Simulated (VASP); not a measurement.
Crystal: BaS.

```xyz
4
Lattice="4.4124 0.0000 0.0000 -2.2062 3.8212 0.0000 0.0000 0.0000 7.7539" Properties=species:S:1:pos:R:3 pbc="T T T"
Ba    0.0000    2.5475    1.9385
Ba    2.2062    1.2737    5.8154
S     0.0000    0.0000    0.0000
S     0.0000    0.0000    3.8770
```

Base run:

```yaml
Program: VASP 6.6.1
Functional: PBE
Potentials_or_basis: VASP PAW PBE potentials, release 64 (Ba_sv, S)
Cutoff: 520 eV
k_mesh: 8 × 8 × 6
Occupations: gaussian, width 0.05 eV
Spin: no spin polarisation
```

Its results: band gap on the k mesh 1.91 eV (least direct gap 2.20 eV); pressure 0.6 GPa.

Task: After a change of settings the same cell gave: band gap on the k mesh 1.79 eV (least direct gap 2.08 eV); pressure -1.3 GPa. Which change was it?
A. occupations from gaussian, width 0.05 eV to tetrahedron; further incar settings from ALGO = Normal; EDIFF = 1e-06; NBANDS = 24 to ALGO = Normal; EDIFF = 1e-07; NBANDS = 24
B. functional from PBE to PBEsol
C. functional from PBE to LDA; potentials or basis from VASP PAW PBE potentials, release 64 (Ba_sv, S) to VASP PAW LDA potentials, release 64 (Ba_sv, S)

Result: B.

PBEsol binds more tightly than PBE, so the same cell stands under less pressure.

Caveats: spin-orbit coupling is left out, which moves the levels of the heavy elements; the PAW data sets were made with another functional, which shifts forces and pressure a little (at least some runs).

Wall-clock times with 4 atoms in the input: LDA single point, 91 s; PBEsol single point, 99 s; PBE single point (2 runs), 1.7 to 1.9 min each. They ran on one MPI rank of Intel Xeon Platinum 8259CL (Skylake/Cascade Lake). Launch command: `mpirun -np 1 vasp_std > vasp.out`. Each time covers all that its run computed. The hosts were shared with other jobs, which can slow a run.
